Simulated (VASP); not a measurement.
# Si (Fd-3m) in VASP: single point with PBE

Aim: the single point of Si with PBE.

Everything below comes from runs of VASP 6.6.1. Logs are shortened: lines on timing, memory, paths and dates and some standing lists are left out, and cuts for length are marked.

## 1. The cell of the first run

It takes space group Fd-3m (No. 227, cubic). The conventional cell has a = 5.472 Å, b = 5.472 Å, c = 5.472 Å, α = 90.00°, β = 90.00°, γ = 90.00°. Within 3.1 Å of Si (site symmetry -43m) lie 4 Si at 2.37 Å.

## 2. Single point, PBE (20.48 Å³/atom)

INCAR

```
PREC = Accurate
ENCUT = 500
EDIFF = 1E-6
ISMEAR = 0
SIGMA = 0.05
LREAL = False
LASPH = True
NELM = 120
ALGO = Normal
ISIF = 2
LWAVE = False
LCHARG = False
GGA = PE
NBANDS = 11
GGA_COMPAT = False
```

KPOINTS

```
Automatic mesh
0
Gamma
  6 6 6
```

POSCAR

```
Si
1.0
    0.0000000000      2.7357621195      2.7357621195
    2.7357621195      0.0000000000      2.7357621195
    2.7357621195      2.7357621195      0.0000000000
Si
2
Direct
    0.5000000000      0.5000000000      0.5000000000
    0.7500000000      0.7500000000      0.7500000000
```

Potentials or basis: VASP PAW PBE potentials, release 64 (Si).

Command:

```console
$ cat potpaw_PBE.64/Si/POTCAR > POTCAR
$ mpirun -np 1 vasp_std > vasp.out
```

OUTCAR:

```text
PREC = Accurate
   ENCUT = 500
   EDIFF = 1E-6
   ISMEAR = 0
   LREAL = False
   LASPH = True
   NELM = 120
   ISIF = 2
   GGA = PE

 ion  position               nearest neighbor table
   1  0.500  0.500  0.500-   2 2.37   2 2.37   2 2.37   2 2.37
   2  0.750  0.750  0.750-   1 2.37   1 2.37   1 2.37   1 2.37

  LATTYP: Found a face centered cubic cell.
 ALAT       =     5.4715242390

  Lattice vectors:

 A1 = (   0.0000000000,   2.7357621195,   2.7357621195)
 A2 = (   2.7357621195,   0.0000000000,   2.7357621195)
 A3 = (   2.7357621195,   2.7357621195,   0.0000000000)

Analysis of symmetry for initial positions (statically):
=====================================================================
 Subroutine PRICEL returns:
 Original cell was already a primitive cell.

 Routine SETGRP: Setting up the symmetry group for a
 face centered cubic supercell.

 Subroutine GETGRP returns: Found 48 space group operations
 (whereof 24 operations were pure point group operations)
 out of a pool of 48 trial point group operations.

The static configuration has the point symmetry T_d .
 The point group associated with its full space group is O_h .

Analysis of symmetry for dynamics (positions and initial velocities):
=====================================================================
 Subroutine PRICEL returns:
 Original cell was already a primitive cell.

 Routine SETGRP: Setting up the symmetry group for a
 face centered cubic supercell.

 Subroutine GETGRP returns: Found 48 space group operations
 (whereof 24 operations were pure point group operations)
 out of a pool of 48 trial point group operations.

The dynamic configuration has the point symmetry T_d .
 The point group associated with its full space group is O_h .

 Subroutine INISYM returns: Found 48 space group operations
 (whereof 24 operations are pure point group operations),
 and found     1 'primitive' translations

----------------------------------------------------------------------------------------

                                     Primitive cell

  volume of cell :      40.9510

  direct lattice vectors                    reciprocal lattice vectors
     0.000000000  2.735762119  2.735762119    -0.182764428  0.182764428  0.182764428
     2.735762119  0.000000000  2.735762119     0.182764428 -0.182764428  0.182764428
     2.735762119  2.735762119  0.000000000     0.182764428  0.182764428 -0.182764428

  length of vectors
[... 80 lines left out ...]
   ISYM   =      2    0-nonsym 1-usesym 2-fastsym
   POTIM  = 0.5000    time-step for ionic-motion
   TEBEG  =    0.0;   TEEND  =   0.0 temperature during run
   PSTRESS=    0.0 pullay stress
   NELECT =       8.0000    total number of electrons
   NUPDOWN=      -1.0000    fix difference up-down
   EMIN   =  10.00;   EMAX   =-10.00  energy-range for DOS
   EFERMI =   0.00;   METHOD = LEGACY
   ISMEAR =     0;   SIGMA  =   0.05  broadening in eV -4-tet -1-fermi 0-gaus
   EFERMI_NEDOS =   21; number of points for ismear=-14 and -15
   IALGO  =     38    algorithm
   IMIX   =      4    mixing-type and parameters
     AMIX     =   0.40;   BMIX     =  1.00
     AMIX_MAG =   1.60;   BMIX_MAG =  1.00
  volume/ion in A,a.u.               =      20.48       138.18
  Fermi-wavevector in a.u.,A,eV,Ry     =   0.949912  1.795073 12.276971  0.902332
  Thomas-Fermi vector in A             =   2.078239
   LORBIT       =      0    0 simple, 1 ext, 2 COOP (PROOUT), +10 PAW based schemes
   GGA     = PE    functional components
   LHFCALC =     F    Hartree Fock is set to
   AEXX    =    0.0000 exact exchange contribution
   IVDW    =     0    specifies the selected vdW correction
   LEPSILON=     F    determine dielectric tensor
   LRPA    =     F    only Hartree local field effects (RPA)
 non-spin polarized calculation
 Gauss-broadening in eV      SIGMA  =   0.05
  energy-cutoff  :      500.00
  volume of cell :       40.95
 maximum number of plane-waves:      1056
   NGX = 15   NGY = 15   NGZ = 15

 number of electron       8.0000000 magnetization

 Free energy of the ion-electron system (eV)
  ---------------------------------------------------
  ext. energy  EPLUGINS =         0.00000000
  ---------------------------------------------------
  free energy    TOTEN  =       -10.82632609 eV

  energy without entropy =      -10.82632609  energy(sigma->0) =      -10.82632609

 E-fermi :   5.8714     XC(G=0):  -9.3168

 val. band max:        5.6086231746   @ k =   0.0000   0.0000   0.0000
 cond. band min:       6.3599884930   @ k =   0.5000   0.5000   0.0000
 fundamental gap:      0.7513653184
 Fermi energy:         5.8713759312

 k-point     1 :       0.0000    0.0000    0.0000
  band No.  band energies     occupation
      1      -6.1972      2.00000
      2       5.6086      2.00000
      3       5.6086      2.00000
      4       5.6086      2.00000
      5       8.1617      0.00000
      6       8.1617      0.00000
      7       8.1617      0.00000
      8       8.7256      0.00000
      9      13.3131      0.00000
     10      13.3131      0.00000
     11      13.4793      0.00000
[... 197 lines left out ...]
 k-point    16 :      -0.3333    0.5000    0.1667
  band No.  band energies     occupation
      1      -2.0207      2.00000
      2      -2.0207      2.00000
      3       2.0524      2.00000
      4       2.0524      2.00000
      5       8.3578      0.00000
      6       8.3578      0.00000
      7      12.2889      0.00000
      8      12.2889      0.00000
      9      16.0474      0.00000
     10      16.0474      0.00000
     11      18.3879      0.00000

------------------------ aborting loop because EDIFF is reached ----------------------------------------

  FORCE on cell =-STRESS in cart. coord.  units (eV):
  Direction    XX          YY          ZZ          XY          YZ          ZX
  --------------------------------------------------------------------------------------
  -------------------------------------------------------------------------------------
  Total       -0.0200547     -0.0200547     -0.0200547      0.0000000      0.0000000      0.0000000
  in kB       -0.7846253     -0.7846253     -0.7846253      0.0000000      0.0000000      0.0000000
  external PRESSURE =      -0.7846253 kB  Pullay stress =       0.0000000 kB

 VOLUME and BASIS-vectors are now :
 -----------------------------------------------------------------------------
  energy-cutoff  :      500.00
  volume of cell :       40.95
      direct lattice vectors                 reciprocal lattice vectors
     0.000000000  2.735762119  2.735762119    -0.182764428  0.182764428  0.182764428
     2.735762119  0.000000000  2.735762119     0.182764428 -0.182764428  0.182764428
     2.735762119  2.735762119  0.000000000     0.182764428  0.182764428 -0.182764428

 POSITION                                       TOTAL-FORCE (eV/Angst)
 -----------------------------------------------------------------------------------
      2.73576      2.73576      2.73576        -0.000000     -0.000000     -0.000000
      4.10364      4.10364      4.10364         0.000000      0.000000      0.000000
 -----------------------------------------------------------------------------------
    total drift:                               -0.000000      0.000000     -0.000000

  FREE ENERGIE OF THE ION-ELECTRON SYSTEM (eV)
  ---------------------------------------------------
  free  energy   TOTEN  =       -10.8263260856 eV

  energy  without entropy=      -10.8263260856  energy(sigma->0) =      -10.82632609
```

OSZICAR:

```text
N       E                     dE             d eps       ncg     rms          rms(c)
DAV:   1     0.831888222865E+01    0.83189E+01   -0.31874E+03   352   0.577E+02
DAV:   2    -0.104964085716E+02   -0.18815E+02   -0.18153E+02   494   0.850E+01
DAV:   3    -0.109937863390E+02   -0.49738E+00   -0.49608E+00   460   0.125E+01
DAV:   4    -0.109973564968E+02   -0.35702E-02   -0.35698E-02   413   0.130E+00
DAV:   5    -0.109973943013E+02   -0.37805E-04   -0.37804E-04   451   0.126E-01    0.476E+00
DAV:   6    -0.108794743788E+02    0.11792E+00   -0.65170E-02   394   0.105E+00    0.290E+00
DAV:   7    -0.108247120571E+02    0.54762E-01   -0.12861E-01   400   0.160E+00    0.168E-01
DAV:   8    -0.108260739057E+02   -0.13618E-02   -0.58479E-03   400   0.410E-01    0.801E-02
DAV:   9    -0.108262999781E+02   -0.22607E-03   -0.21790E-04   442   0.887E-02    0.580E-02
DAV:  10    -0.108263252406E+02   -0.25263E-04   -0.21452E-05   402   0.268E-02    0.493E-03
DAV:  11    -0.108263260856E+02   -0.84495E-06   -0.22029E-06   451   0.770E-03
   1 F= -.10826326E+02 E0= -.10826326E+02  d E =-.397885E-15
```

Run time: 5.8 s. Hardware: 1 thread of Intel Xeon 8481C, shared host; peak memory 0.14 GiB.

What came out:

```
Free energy            : -10.8263 eV
Pressure               : -0.1 GPa
Band gap on the k mesh : 0.75 eV (least direct gap 2.55 eV)
```

Levels at points of the mesh, in eV from the valence-band top:
```
           k point  band 1  band 2  band 3  band 4  band 5  band 6  band 7  band 8
(0.00, 0.00, 0.00)  -11.81    0.00    0.00    0.00    2.55    2.55    2.55    3.12
(0.50, 0.00, 0.00)   -9.53   -6.86   -1.18   -1.18    1.46    3.35    3.35    7.70
(0.50, 0.50, 0.00)   -7.74   -7.74   -2.79   -2.79    0.75    0.75    9.92    9.92
```

A k mesh can miss the band edges.
